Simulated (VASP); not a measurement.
## LaTe: single point with r2SCAN

Crystal: LaTe.

```xyz
2
Lattice="0.0000 3.0618 3.0618 3.0618 0.0000 3.0618 3.0618 3.0618 0.0000" Properties=species:S:1:pos:R:3 pbc="T T T"
La    0.0000    0.0000    0.0000
Te    3.0618    3.0618    3.0618
```

```yaml
Program: VASP 6.6.1
Task: single point
Functional: r2SCAN
Potentials_or_basis: VASP PAW PBE potentials, release 64 (La, Te)
Cutoff: 520 eV
k_mesh: 12 × 12 × 12
Occupations: gaussian, width 0.1 eV
Spin: no spin polarisation
```

```
Pressure               : 14.9 GPa
Band gap on the k mesh : zero (an odd number of electrons rules out a gap without spin polarisation)
```

Levels at points of the mesh, in eV from the Fermi level:
| k point | band 6 | band 7 | band 8 | band 9 | band 10 | band 11 | band 12 | band 13 |
| --- | --- | --- | --- | --- | --- | --- | --- | --- |
| (0.00, 0.00, 0.00) | -2.56 | -2.56 | -2.56 | -0.11 | -0.11 | -0.11 | 0.74 | 0.74 |
| (0.50, 0.00, 0.00) | -6.02 | -4.62 | -4.62 | 1.18 | 1.79 | 1.79 | 2.16 | 2.16 |
| (0.50, 0.50, 0.00) | -3.85 | -2.91 | -2.91 | -2.04 | 1.97 | 1.98 | 1.99 | 2.10 |

It took 3.1 min on 1 thread of Intel(R) Xeon(R) 6975P-C (Granite Rapids), on a shared host, peak memory 0.26 GiB.

Caveat: the cell stands under pressure; the PAW data sets were made with another functional, which shifts forces and pressure a little; spin-orbit coupling is left out, which moves the levels of the heavy elements; an odd number of electrons without spin polarisation forces a metal; a magnetic or distorted state may lie lower.
